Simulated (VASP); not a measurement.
# Ta8HO20 (a cell with a defect) in VASP: notebook

Ta8HO20 (a cell with a defect) is run at these levels: PBEsol; tasks: single point.

All numbers are computed with VASP 6.6.1; they aren't measurements. Logs are shortened: lines on timing, memory, paths and dates and some standing lists are left out, and cuts for length are marked.

### Step 1. The cell of the first run

The cell holds a defect, 29 atoms: a = 12.505 Å, b = 6.727 Å, c = 13.272 Å, α = 68.64°, β = 30.07°, γ = 81.29°.

### Step 2. Single point, PBEsol

File INCAR:

```
ALGO     = Normal         # electronic algorithm
EDIFF    = 1E-6           # SCF threshold, eV
ENCUT    = 520            # plane-wave cutoff, eV
GGA      = PS             # functional
GGA_COMPAT= F            
ISIF     = 2              # what is computed and relaxed
ISMEAR   = -1             # smearing method
LASPH    = T              # aspherical terms in the spheres
LCHARG   = T              # write CHGCAR
LELF     = T              # ELF
LREAL    = F              # projectors in reciprocal space
LVHAR    = T            
LWAVE    = F              # write WAVECAR
NBANDS   = 124            # bands
NELECT   = 210.0        
NELM     = 120            # most SCF steps
PREC     = Accurate       # precision mode
SIGMA    = 0.01           # smearing width, eV
```

File KPOINTS:

```
k-points
0
Gamma
  1 1 1
```

File POSCAR:

```
Ta8HO20
1.0
    0.0000000000     11.9846651800      3.5696847700
    5.7020527300      0.0000000000      3.5696847700
    5.7020527300     11.9846651800      0.0000000000
Ta O H
8 20 1
Direct
    0.0987325602      0.3711809218      0.7381871075
    0.6122103644      0.8872817042      0.2317744151
    0.3704553611      0.1154872674      0.7685161325
    0.8841551571      0.6251218091      0.2572577897
    0.2638692500      0.2206446809      0.3857046750
    0.8037055947      0.7355740208      0.8541003350
    0.2325977822      0.2642318020      0.1192397482
    0.7393052670      0.7699386431      0.6146988505
    0.3342205729      0.6468649362      0.5282837895
    0.7964555018      0.1937697500      0.0588710214
    0.1807917754      0.8147608375      0.9405279109
    0.6474620055      0.3498170904      0.4654123051
    0.4969652900      0.5083568129      0.1592585495
    0.9416552874      0.0580587574      0.6631322232
    0.0560043452      0.9514126206      0.3309040022
    0.5379232139      0.4646000425      0.8206585033
    0.4237103308      0.0265218615      0.2824354707
    0.9592366997      0.5300830421      0.7330653960
    0.0402720711      0.4173106302      0.2198639404
    0.5772021669      0.9555779951      0.6843852678
    0.1986860056      0.2245325969      0.5844862281
    0.7327884504      0.7982607464      0.0417691914
    0.2756135211      0.1849862534      0.9540258371
    0.8234602845      0.7240175339      0.4099328707
    0.2065500018      0.2345127535      0.7899954854
    0.7553185359      0.7853312285      0.2433158707
    0.2566378511      0.2944643125      0.2361072454
    0.7297476939      0.7426725165      0.7672267089
    0.0563449961      0.8114002530      0.7144607679
```

Potentials or basis: VASP PAW PBE potentials, release 64 (Ta_pv, O, H).

On the command line:

```
cat potpaw_PBE.64/Ta_pv/POTCAR potpaw_PBE.64/O/POTCAR potpaw_PBE.64/H/POTCAR > POTCAR
mpirun -np 1 vasp_gam > vasp.out
```

OUTCAR:

```text
EDIFF = 1E-6
   ENCUT = 520
   GGA = PS
   ISIF = 2
   ISMEAR = -1
   LASPH = T
   LREAL = F
   NELECT = 210.0
   NELM = 120
   PREC = Accurate

 ion  position               nearest neighbor table
   1  0.099  0.371  0.738-  21 1.84   9 1.89  10 1.91  18 1.94  25 1.98   2 3.47   6 3.49
   2  0.612  0.887  0.232-  22 1.80   9 1.89  10 1.92  26 1.93  17 1.98   1 3.47
   3  0.370  0.115  0.769-  23 1.82  25 1.89  12 1.89  11 1.91  20 2.03   4 3.49
   4  0.884  0.625  0.257-  24 1.81  11 1.90  12 1.90  26 1.91  19 2.00   3 3.49
   5  0.264  0.221  0.386-  17 1.83  13 1.89  14 1.93  27 1.94  21 1.99   6 3.38
   6  0.804  0.736  0.854-  29 1.83  14 1.92  18 1.92  13 1.96  28 1.99  22 2.00   5 3.38   1 3.49

   7  0.233  0.264  0.119-  19 1.82  15 1.89  16 1.89  27 1.90  23 2.03   8 3.53
   8  0.739  0.770  0.615-  20 1.83  28 1.86  16 1.90  15 1.91  24 2.04   7 3.53
   9  0.334  0.647  0.528-   1 1.89   2 1.89
  10  0.796  0.194  0.059-   1 1.91   2 1.92
  11  0.181  0.815  0.941-   4 1.90   3 1.91
  12  0.647  0.350  0.465-   3 1.89   4 1.90
  13  0.497  0.508  0.159-   5 1.89   6 1.96
  14  0.942  0.058  0.663-   6 1.92   5 1.93
[... 12 lines left out ...]
  27  0.257  0.294  0.236-   7 1.90   5 1.94
  28  0.730  0.743  0.767-   8 1.86   6 1.99
  29  0.056  0.811  0.714-   6 1.83

  LATTYP: Found a face centered orthorhombic cell.
 ALAT       =     7.1393695400
 B/A-ratio  =     1.5973546958
 C/A-ratio  =     3.3573455227

  Lattice vectors:

 A1 = (   5.7020527300,  11.9846651800,   0.0000000000)
 A2 = (   0.0000000000,  11.9846651800,   3.5696847700)
 A3 = (   5.7020527300,   0.0000000000,   3.5696847700)

Analysis of symmetry for initial positions (statically):
=====================================================================
 Subroutine PRICEL returns:
 Original cell was already a primitive cell.

 Routine SETGRP: Setting up the symmetry group for a
 face centered orthorhombic supercell.

 Subroutine GETGRP returns: Found  1 space group operations
 (whereof  1 operations were pure point group operations)
 out of a pool of  8 trial point group operations.

The static configuration has the point symmetry C_1 .

Analysis of symmetry for dynamics (positions and initial velocities):
=====================================================================
 Subroutine PRICEL returns:
 Original cell was already a primitive cell.

 Routine SETGRP: Setting up the symmetry group for a
 face centered orthorhombic supercell.

 Subroutine GETGRP returns: Found  1 space group operations
 (whereof  1 operations were pure point group operations)
 out of a pool of  8 trial point group operations.

The dynamic configuration has the point symmetry C_1 .

 Subroutine INISYM returns: Found  1 space group operations
 (whereof  1 operations are pure point group operations),
 and found     1 'primitive' translations

----------------------------------------------------------------------------------------

                                     Primitive cell

  volume of cell :     487.8845

  direct lattice vectors                    reciprocal lattice vectors
     0.000000000 11.984665180  3.569684770    -0.087687719  0.041719981  0.140068390
     5.702052730  0.000000000  3.569684770     0.087687719 -0.041719981  0.140068390
     5.702052730 11.984665180  0.000000000     0.087687719  0.041719981 -0.140068390

  length of vectors
    12.504992956  6.727262050 13.271985715     0.170437223  0.170437223  0.170437223

  position of ions in fractional coordinates (direct lattice)
     0.098732560  0.371180922  0.738187108
     0.612210364  0.887281704  0.231774415
     0.370455361  0.115487267  0.768516132
     0.884155157  0.625121809  0.257257790
     0.263869250  0.220644681  0.385704675
     0.803705595  0.735574021  0.854100335
[... 21 lines left out ...]
     0.729747694  0.742672517  0.767226709
     0.056344996  0.811400253  0.714460768

  ion indices of the primitive-cell ions
   primitive index   ion index
                 1           1
                 2           2
                 3           3
                 4           4
                 5           5
                 6           6
[... 21 lines left out ...]
                28          28
                29          29

----------------------------------------------------------------------------------------

 KPOINTS: k-points

Automatic generation of k-mesh.
 Grid dimensions read from file:
 generate k-points for:    1    1    1

 Generating k-lattice:

  Cartesian coordinates                     Fractional coordinates (reciprocal lattice)
    -0.087687719  0.041719981  0.140068390     1.000000000 -0.000000000 -0.000000000
     0.087687719 -0.041719981  0.140068390     0.000000000  1.000000000  0.000000000
     0.087687719  0.041719981 -0.140068390     0.000000000  0.000000000  1.000000000

  Length of vectors
     0.170437223  0.170437223  0.170437223

  Shift w.r.t. Gamma in fractional coordinates (k-lattice)
     0.000000000  0.000000000  0.000000000

 Subroutine IBZKPT returns following result:
 ===========================================

 Found      1 irreducible k-points:

 Following reciprocal coordinates:
            Coordinates               Weight
  0.000000  0.000000  0.000000      1.000000
   k-points           NKPTS =      1   k-points in BZ     NKDIM =      1   number of bands    NBANDS=    124
   number of dos      NEDOS =    301   number of ions     NIONS =     29
   total plane-waves  NPLWV = 480000
   dimension x,y,z NGX =    96 NGY =   50 NGZ =  100
   dimension x,y,z NGXF=   192 NGYF=  100 NGZF=  200
   ions per type =               8  20   1
   NGX,Y,Z   is equivalent  to a cutoff of  12.76, 12.36, 12.53 a.u.
   NGXF,Y,Z  is equivalent  to a cutoff of  25.53, 24.71, 25.05 a.u.
 SYSTEM =  unknown system
   PREC   = accura    normal or accurate (medium, high low for compatibility)
   ISTART =      0    job   : 0-new  1-cont  2-samecut
   ICHARG =      2    charge: 1-file 2-atom 10-const
   ISPIN  =      1    spin polarized calculation?
   LNONCOLLINEAR =      F non collinear calculations
   LSORBIT =      F    spin-orbit coupling
   LASPH  =      T    aspherical Exc in radial PAW
   ENCUT  =  520.0 eV  38.22 Ry    6.18 a.u.  23.25 12.51 24.68*2*pi/ulx,y,z
   NELM   =    120;   NELMIN=  2; NELMDL= -5     # of ELM steps
   EDIFF  = 0.1E-05   stopping-criterion for ELM
   LREAL  =      F    real-space projection
   EDIFFG = 0.1E-04   stopping-criterion for IOM
   NSW    =      0    number of steps for IOM
   IBRION =     -1    ionic relax: 0-MD 1-quasi-New 2-CG
   NFREE  =      0    steps in history (QN), initial steepest desc. (CG)
   ISIF   =      2    stress and relaxation
   ISYM   =      2    0-nonsym 1-usesym 2-fastsym
   POTIM  = 0.5000    time-step for ionic-motion
   TEBEG  =    0.0;   TEEND  =   0.0 temperature during run
   PSTRESS=    0.0 pullay stress
   NELECT =     210.0000    total number of electrons
   NUPDOWN=      -1.0000    fix difference up-down
   EMIN   =  10.00;   EMAX   =-10.00  energy-range for DOS
   EFERMI =   0.00;   METHOD = LEGACY
   ISMEAR =    -1;   SIGMA  =   0.01  broadening in eV -4-tet -1-fermi 0-gaus
   EFERMI_NEDOS =   21; number of points for ismear=-14 and -15
   IALGO  =     38    algorithm
   IMIX   =      4    mixing-type and parameters
     AMIX     =   0.40;   BMIX     =  1.00
     AMIX_MAG =   1.60;   BMIX_MAG =  1.00
  volume/ion in A,a.u.               =      16.82       113.53
  Fermi-wavevector in a.u.,A,eV,Ry     =   1.236068  2.335829 20.787844  1.527863
  Thomas-Fermi vector in A             =   2.370691
   LORBIT       =      0    0 simple, 1 ext, 2 COOP (PROOUT), +10 PAW based schemes
   GGA     = PS    functional components
   LHFCALC =     F    Hartree Fock is set to
   AEXX    =    0.0000 exact exchange contribution
   IVDW    =     0    specifies the selected vdW correction
   LEPSILON=     F    determine dielectric tensor
   LRPA    =     F    only Hartree local field effects (RPA)
 non-spin polarized calculation
  energy-cutoff  :      520.00
  volume of cell :      487.88
 maximum number of plane-waves:      6579
 NGX is ok and might be reduce to    96

 number of electron     209.9999995 magnetization

 Free energy of the ion-electron system (eV)
  ---------------------------------------------------
  ext. energy  EPLUGINS =         0.00000000
  ---------------------------------------------------
  free energy    TOTEN  =      -282.94441485 eV

  energy without entropy =     -282.94441485  energy(sigma->0) =     -282.94441485

 E-fermi :   0.6332     XC(G=0):  -8.7374

 val. band max:        0.2964059196   @ k =   0.0000   0.0000   0.0000
 cond. band min:       2.6757878061   @ k =   0.0000   0.0000   0.0000
 fundamental gap:      2.3793818864
 Fermi energy:         0.6332043597

 k-point     1 :       0.0000    0.0000    0.0000
  band No.  band energies     occupation
      1     -34.7956      2.00000
      2     -34.7665      2.00000
      3     -34.7529      2.00000
      4     -34.7494      2.00000
      5     -34.7458      2.00000
      6     -34.7125      2.00000
[... 109 lines left out ...]
    116       4.1176      0.00000
    117       4.1780      0.00000
 [bands above 117 left out]

------------------------ aborting loop because EDIFF is reached ----------------------------------------

  FORCE on cell =-STRESS in cart. coord.  units (eV):
  Direction    XX          YY          ZZ          XY          YZ          ZX
  --------------------------------------------------------------------------------------
  -------------------------------------------------------------------------------------
  Total       16.2607087     10.0597869     21.9726416      0.9310571     -1.3898021     -0.1845698
  in kB       53.3989916     33.0356128     72.1565662      3.0575242     -4.5640095     -0.6061140
  external PRESSURE =      52.8637236 kB  Pullay stress =       0.0000000 kB

 VOLUME and BASIS-vectors are now :
 -----------------------------------------------------------------------------
  energy-cutoff  :      520.00
  volume of cell :      487.88
      direct lattice vectors                 reciprocal lattice vectors
     0.000000000 11.984665180  3.569684770    -0.087687719  0.041719981  0.140068390
     5.702052730  0.000000000  3.569684770     0.087687719 -0.041719981  0.140068390
     5.702052730 11.984665180  0.000000000     0.087687719  0.041719981 -0.140068390

 POSITION                                       TOTAL-FORCE (eV/Angst)
 -----------------------------------------------------------------------------------
      6.32568     10.03020      1.67744         0.062290      0.065176      0.003589
      6.38092     10.11487      5.35271         0.134227      0.060478     -0.008288
      5.04063     13.65019      1.73466        -0.139586     -0.007838      0.012839
      5.03138     13.67945      5.38764        -0.123748     -0.034319     -0.021466
      3.45744      7.78493      1.72956         0.119255     -0.042657      0.000351
      9.06441     19.86825      5.49474         0.052491      0.044530     -0.016319
[... 21 lines left out ...]
      8.60953     17.94074      5.25608         0.050298      0.086886     -0.021199
      8.70054      9.23785      3.09758        -0.003816      0.003187      0.007988
 -----------------------------------------------------------------------------------
    total drift:                                0.000476     -0.002540      0.000559

  FREE ENERGIE OF THE ION-ELECTRON SYSTEM (eV)
  ---------------------------------------------------
  free  energy   TOTEN  =      -282.9444148478 eV

  energy  without entropy=     -282.9444148478  energy(sigma->0) =     -282.94441485
```

Wall time 3.1 min (1 thread of Intel Xeon 8481C, shared host); peak memory 0.9 GiB.

What came out:

```yaml
Free_energy: -282.9444 eV
Largest_force: 0.189 eV/Å
```

Forces in eV/Å, atoms in the order of the input:
```
Ta   0.062  0.065  0.004
Ta   0.134  0.060 -0.008
Ta  -0.140 -0.008  0.013
Ta  -0.124 -0.034 -0.021
Ta   0.119 -0.043  0.000
Ta   0.052  0.045 -0.016
Ta  -0.117  0.011  0.004
Ta  -0.134 -0.024  0.009
O    0.042  0.022 -0.001
O    0.104  0.018  0.002
O   -0.094 -0.028  0.009
O   -0.036 -0.032 -0.001
O    0.034  0.017  0.051
O    0.093 -0.074  0.001
O   -0.068  0.053 -0.020
O   -0.071  0.003  0.010
O   -0.144  0.020 -0.025
O   -0.078 -0.062 -0.009
O    0.120 -0.080 -0.019
O    0.126 -0.084  0.010
O   -0.136 -0.009 -0.034
O   -0.172 -0.074  0.021
O    0.137  0.089 -0.013
O    0.141  0.097  0.021
O    0.044 -0.056 -0.016
O    0.022 -0.014  0.014
O    0.034  0.028  0.028
O    0.050  0.087 -0.021
H   -0.004  0.003  0.008
```

Caveat: the k points lie up to 1.07 Å⁻¹ apart, too coarse for converged energies, forces and pressures; the cell carries a net charge on a neutralising background, which shifts energy and pressure; the cell is charged against a uniform background, so pressure and absolute levels hang on convention; the PAW data sets were made with another functional, which shifts forces and pressure a little; spin-orbit coupling is left out, which moves the levels of the heavy elements.

(Continued in part 2 of 3.)
